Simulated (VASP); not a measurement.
Here is a VASP 6.6.1 calculation.

Contents of INCAR:

```
PREC     = Accurate       # precision mode
ENCUT    = 600            # plane-wave cutoff, eV
EDIFF    = 1E-7           # SCF threshold, eV
ISMEAR   = 0              # smearing method
SIGMA    = 0.1            # smearing width, eV
LREAL    = F              # projectors in reciprocal space
LASPH    = T              # aspherical terms in the spheres
NELM     = 200            # most SCF steps
ALGO     = Normal         # electronic algorithm
ISIF     = 3              # what is computed and relaxed
LWAVE    = F              # write WAVECAR
LCHARG   = F              # write CHGCAR
GGA      = PE             # functional
IBRION   = 2              # ionic algorithm
NSW      = 100            # ionic steps
EDIFFG   = -0.01          # ionic threshold
GGA_COMPAT= F            
NELMIN   = 4            
LMAXMIX  = 6              # l up to which the mixer works
```

KPOINTS

```
regular mesh
0
Gamma
  8 8 8
```

The input POSCAR:

```
Ho3F2
1.0
    4.8297144699      0.0000000000      0.0000000000
    0.0000000000      4.8297144699      0.0000000000
    0.0000000000      0.0000000000      4.8297144699
Ho F
3 2
Direct
    0.5000000000      0.0000000000      0.0000000000
    0.0000000000      0.5000000000      0.0000000000
    0.0000000000      0.0000000000      0.5000000000
    0.5000000000      0.5000000000      0.5000000000
    0.0000000000      0.0000000000      0.0000000000
```

Potentials or basis: VASP PAW PBE potentials, release 64 (Ho_3, F), 4f in core.

The run is started by

```console
$ cat potpaw_PBE.64/Ho_3/POTCAR potpaw_PBE.64/F/POTCAR > POTCAR
$ mpirun -np 1 vasp_std > vasp.out
```

**Question.** What does it give for the space group after relaxing (to 0.1 Å)?

**Answer.** Pm-3m (No. 221).

**Question.** Estimate the band gap on the k mesh.

**Answer.** Zero (an odd number of electrons rules out a gap without spin polarisation).

**Question.** Estimate the relaxed cell.

**Answer.** a = 4.869 Å, b = 4.869 Å, c = 4.869 Å, α = 90.00°, β = 90.00°, γ = 90.00°.

**Question.** Estimate the relaxed volume.

**Answer.** 23.09 Å³/atom.

Final structure:
```
CELL_PARAMETERS angstrom
4.86944 0.00000 0.00000
0.00000 4.86944 0.00000
0.00000 0.00000 4.86944
ATOMIC_POSITIONS crystal
Ho 0.50000 0.00000 0.00000
Ho 0.00000 0.50000 0.00000
Ho 0.00000 0.00000 0.50000
F 0.50000 0.50000 0.50000
F 0.00000 0.00000 0.00000
```

Caveat: spin-orbit coupling is left out, which moves the levels of the heavy elements; the 4f electrons are frozen in the core, so they carry no moment and show no levels; the run has no spin polarisation. Spin polarisation is off, so any magnetic state and its effect on volume and gap are missing.

The PBE cell relaxation behind this (5 atoms in its input) took 3.9 min (wall time) on one MPI rank of Intel Xeon Platinum 8488C (Sapphire Rapids). The host was shared with other jobs, which can slow a run.
